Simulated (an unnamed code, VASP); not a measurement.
**Ga2SbP in VASP and in the unnamed code**

Contents of INCAR:

```
SYSTEM = Ga2SbP
PREC     = Accurate       ! precision mode
ENCUT    = 500            ! plane-wave cutoff, eV
EDIFF    = 1E-6           ! SCF threshold, eV
ISMEAR   = -1             ! smearing method
SIGMA    = 0.02           ! smearing width, eV
LREAL    = .FALSE.        ! projectors in reciprocal space
LASPH    = .TRUE.         ! aspherical terms in the spheres
NELM     = 120            ! most SCF steps
ALGO     = Normal         ! electronic algorithm
ISIF     = 2              ! what is computed and relaxed
LWAVE    = .FALSE.        ! write WAVECAR
LCHARG   = .TRUE.         ! write CHGCAR
GGA      = PE             ! functional
LELF     = .TRUE.         ! ELF
LVHAR    = .TRUE.       
NBANDS   = 26             ! bands
GGA_COMPAT= .FALSE.
```

File KPOINTS:

```
Automatic mesh
0
G
  12 12 4
  0 0 0
```

File POSCAR:

```
Ga2SbP
1.0
    4.0855190719      0.0000000000      0.0000000000
   -2.0427595359      3.5381633039      0.0000000000
    0.0000000000      0.0000000000      6.7573349653
P Sb Ga
1 1 2
Direct
    0.6666666667      0.3333333333     -0.0007748172
    0.3333333333      0.6666666667      0.4973796795
    0.6666666667      0.3333333333      0.6488041183
    0.3333333333      0.6666666667      0.1045910194
```

Input for the unnamed code:

```yaml
crystal:
  lattice:
    - [4.0855190719, 0.0, 0.0]
    - [-2.0427595359, 3.5381633039, 0.0]
    - [0.0, 0.0, 6.7573349653]
  atoms:
    - { symbol: P, position: [0.6666666667, 0.3333333333, -0.0007748172] }
    - { symbol: Sb, position: [0.3333333333, 0.6666666667, 0.4973796795] }
    - { symbol: Ga, position: [0.6666666667, 0.3333333333, 0.6488041183] }
    - { symbol: Ga, position: [0.3333333333, 0.6666666667, 0.1045910194] }
kpoints:
  mp_grid: { grid: [12, 12, 4] }
  band_path:
    path:
      - [[0.0, 0.0, 0.0], [0.5, 5.637552977125e-17, -3.852158626667e-33], [0.3333333333333, 0.3333333333333, -7.704317253334e-33], [0.0, 0.0, 0.0], [0.0, 4.689588230671e-50, 0.5], [0.5, 5.637552977125e-17, 0.5], [0.3333333333333, 0.3333333333333, 0.5], [0.0, 4.689588230671e-50, 0.5]]
      - [[0.5, 5.637552977125e-17, 0.5], [0.5, 5.637552977125e-17, -3.852158626667e-33]]
      - [[0.3333333333333, 0.3333333333333, 0.5], [0.3333333333333, 0.3333333333333, -7.704317253334e-33]]
    npoints: 10
hamiltonian:
  xc: pbe
scf:
  occupations: { method: fermi_dirac, width: 0.02 }
  n_extra_bands: 5
output:
  forces: true
  stress: true
  eigenvalues: true
  write_density: true
  write_potential: true
  elf: true
  volumetric_format: npy
```

Alike in both runs: task single point; functional PBE; k mesh 12 × 12 × 4; occupations fermi-dirac, width 0.02 eV; no spin polarisation.

|  | VASP | unnamed code |
| --- | --- | --- |
| version | VASP 6.6.1 | unnamed code |
| potentials or method | VASP PAW PBE potentials, release 64 (P, Sb, Ga_d) | plane waves, PAW |
| plane-wave cutoff (eV) | 500 | 420 |
| valence electrons in the cell | 36 | 46 |

|  | VASP | unnamed code | unnamed code less VASP |
| --- | --- | --- | --- |
| pressure (GPa) | 2.1 | 2.1 | -0.06 |
| traceless stress, the component that is largest in VASP (GPa) | 0.13 | 0.13 | +0.006 |
| rms of the force components (eV/Å) | 0.034 | 0.033 | -0.0019 |

Atom by atom the forces differ by 0.004 eV/Å (rms over components). The functional is the same, so the differences come from potentials, cutoffs and numerics. VASP's potentials hold 36 valence electrons a cell and the unnamed code's 46, so a difference there can come from the potentials and not from the codes.

Spin-orbit coupling is off throughout.

Cost of the runs:

|  | VASP | unnamed code |
| --- | --- | --- |
| wall time | not given | 30 s |
| run on | 1 core | 2 threads |
| processor | Intel Xeon 8259CL | not recorded |
| launch command | `mpirun -np 1 vasp_std > vasp.out` | `dft run input.yaml --threads 2 --pin off --max-ram 2211MiB --backend cpu --events-out ev --progress --plain --runs-dir out` |

Each run was timed once on a shared host, so it is rough. A time includes anything else that the run computed. The unnamed code was a development build.
